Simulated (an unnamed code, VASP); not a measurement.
## One calculation of CO, two programs

```
C O
1.0
     2.05123   -5.71851    0.00000
     2.05123    5.71851    0.00000
     0.00000    0.00000    5.22673
C O
2 2
Cartesian
  2.0512 1.1373 3.9201
  2.0512 -1.1373 1.3067
  2.0512 2.2727 3.9201
  2.0512 -2.2727 1.3067
```

Alike in both runs: functional PBE; k mesh 6 × 6 × 6; occupations gaussian, width 0.1 eV; no spin polarisation.

The unnamed code relaxed the structure, and its values are those at the end. VASP's run is a single point on that final structure, the one shown.

```csv
,VASP,unnamed code
version,VASP 6.6.1,unnamed code
potentials or method,"VASP PAW PBE potentials, release 64 (C, O)","scalar-relativistic, plane waves, PAW"
plane-wave cutoff (eV),600,420
valence electrons in the cell,20,20
```

|  | VASP | unnamed code | unnamed code less VASP |
| --- | --- | --- | --- |
| gap on the k mesh at the Fermi level (eV) | 5.68 | 5.68 | -0.001 |
| least direct gap on the mesh (eV) | 5.68 | 5.68 | -0.001 |
| pressure (GPa) | 0.8 | 0.1 | -0.72 |
| rms of the force components (eV/Å) | 0.530 | 0.009 | -0.5215 |

Noted on VASP's run: the standard files for N, O and F lose accuracy on very short bonds.

Run times:

- unnamed code: 185 s of wall time on 1 thread of an Arm Neoverse V1, started by `dft run input.yaml --threads 1 --pin off --max-ram 2560MiB --backend cpu --events-out ev --progress --plain --runs-dir out`.

Each run was timed once on a host shared with other jobs, which can slow it. The unnamed code's time covers its whole relaxation, of 43 steps. The unnamed code was a development build. These times show the scale of the cost.
